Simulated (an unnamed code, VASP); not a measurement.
**Two plane-wave programs on HfSiO4**

```
Hf Si O
1.0
     0.00000    6.58202    0.00000
     6.58202    0.00000    0.00000
    -3.29101   -3.29101   -8.94920
Hf Si O
6 6 24
Direct
  0.33333 0.33333 0.66667
  0.00000 0.00000 0.00000
  0.66667 0.66667 0.33333
  0.75000 0.25000 0.50000
  0.41667 0.91667 0.83333
  0.08333 0.58333 0.16667
  0.25000 0.75000 0.50000
  0.91667 0.41667 0.83333
  0.58333 0.08333 0.16667
  0.16667 0.16667 0.33333
  0.83333 0.83333 0.66667
  0.50000 0.50000 0.00000
  0.70917 0.89396 0.78792
  0.37583 0.56062 0.12125
  0.04250 0.22729 0.45458
  0.31062 0.99542 0.62125
  0.97729 0.66208 0.95458
  0.64396 0.32875 0.28792
  0.31062 0.62583 0.62125
  0.97729 0.29250 0.95458
  0.64396 0.95917 0.28792
  0.41208 0.22729 0.45458
  0.07875 0.89396 0.78792
  0.74542 0.56062 0.12125
  0.77271 0.58792 0.54542
  0.43938 0.25458 0.87875
  0.10604 0.92125 0.21208
  0.37417 0.68938 0.37875
  0.04083 0.35604 0.71208
  0.70750 0.02271 0.04542
  0.00458 0.68938 0.37875
  0.67125 0.35604 0.71208
  0.33792 0.02271 0.04542
  0.10604 0.29083 0.21208
  0.77271 0.95750 0.54542
  0.43938 0.62417 0.87875
```

Alike in both runs: task single point; functional PBEsol; k mesh 2 × 2 × 2; occupations gaussian, width 0.02 eV; no spin polarisation.

```csv
,VASP,unnamed code
version,VASP 6.6.1,unnamed code
potentials or method,"VASP PAW PBE potentials, release 64 (Hf_pv, Si, O)","scalar-relativistic, plane waves, PAW"
plane-wave cutoff (eV),520,420
valence electrons in the cell,228,324
```

The unnamed code gave:

- gap on the k mesh at the Fermi level (eV): 5.38
- least direct gap on the mesh (eV): 5.78
- pressure (GPa): 0.0
- traceless stress, the component that is largest in VASP (GPa): 0.01
- rms of the force components (eV/Å): 0.009

**Question.** What did VASP give for the same quantities?

**Answer.** gap on the k mesh at the Fermi level (eV): 5.34; least direct gap on the mesh (eV): 5.73; pressure (GPa): -1.4; traceless stress, the component that is largest in VASP (GPa): 0.34; rms of the force components (eV/Å): 0.104.

VASP's potentials were made for PBE, not for PBEsol. Atom by atom the forces differ by 0.108 eV/Å (rms over components). With one functional, cell and mesh, what is left measures potentials, basis and numerics. VASP's potentials hold 228 valence electrons a cell and the unnamed code's 324, so a difference there can come from the potentials and not from the codes.

The k mesh is coarse, so the values compare programs but aren't converged. Neither program's run includes spin-orbit coupling.

How long it took:

|  | VASP | unnamed code |
| --- | --- | --- |
| wall time | not given | 2.8 s |
| run on | 1 core | 8 threads |
| processor | Intel Xeon Platinum 8259CL (Skylake/Cascade Lake) | Arm Neoverse V2 |
| launch command | `mpirun -np 1 vasp_std > vasp.out` | `dft run input.yaml --threads 8 --pin off --max-ram 16384MiB --backend cpu --events-out ev --progress --plain --runs-dir out` |

Each time is that of a single run on a shared host, so it is rough. A time includes anything else that the run computed. The unnamed code was a development build.
